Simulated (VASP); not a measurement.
Wanted: the native input for a VASP 6.6.1 run.

* Task: single point
* Functional: LDA
* Potentials or basis: VASP PAW LDA potentials, release 64 (Y_sv, Se)
* Cutoff: 520 eV
* k mesh: 14 × 14 × 14
* Occupations: gaussian, width 0.15 eV
* Spin: no spin polarisation
* Dipole correction: no
* Further INCAR settings: ALGO = Fast; EDIFF = 1e-06; NBANDS = 16

The structure of YSe lies in POSCAR:

```
YSe
1.0
    0.0000000000      2.9289062500      2.9289062500
    2.8750000000      0.0539062500      2.8750000000
    2.8750000000      2.8750000000      0.0539062500
Y Se
1 1
Direct
    0.0000000000      0.0000000000      0.0000000000
    0.5000000000      0.5000000000      0.5000000000
```

This cell differs from its parent crystal: strain +0.0375 x Voigt [0, 0, 0, 1, 0, 0].

The input as run:

INCAR

```
ALGO     = Fast           # electronic algorithm
EDIFF    = 1E-6           # SCF threshold, eV
ENCUT    = 520            # plane-wave cutoff, eV
ISIF     = 2              # what is computed and relaxed
ISMEAR   = 0              # smearing method
LASPH    = True           # aspherical terms in the spheres
LCHARG   = False          # write CHGCAR
LREAL    = False          # projectors in reciprocal space
LWAVE    = False          # write WAVECAR
NBANDS   = 16             # bands
NELM     = 60             # most SCF steps
PREC     = Accurate       # precision mode
SIGMA    = 0.15           # smearing width, eV
```

KPOINTS

```
k-points
0
Gamma
  14 14 14
```

Potentials or basis: VASP PAW LDA potentials, release 64 (Y_sv, Se).

Command:

```console
$ cat potpaw_LDA.64/Y_sv/POTCAR potpaw_LDA.64/Se/POTCAR > POTCAR
$ mpirun -np 1 vasp_std > vasp.out
```

It gave:

```
Pressure               : -4.5 GPa
Band gap on the k mesh : zero (an odd number of electrons rules out a gap without spin polarisation)
```

Caveat: the cell differs from its parent crystal (strain +0.0375 x Voigt [0, 0, 0, 1, 0, 0]); the cell stands under tension; an odd number of electrons without spin polarisation forces a metal; a magnetic or distorted state may lie lower.

It took 3.2 min on 1 thread of Oxide Virtual Turin-like Processor, on a shared host, peak memory 0.44 GiB.
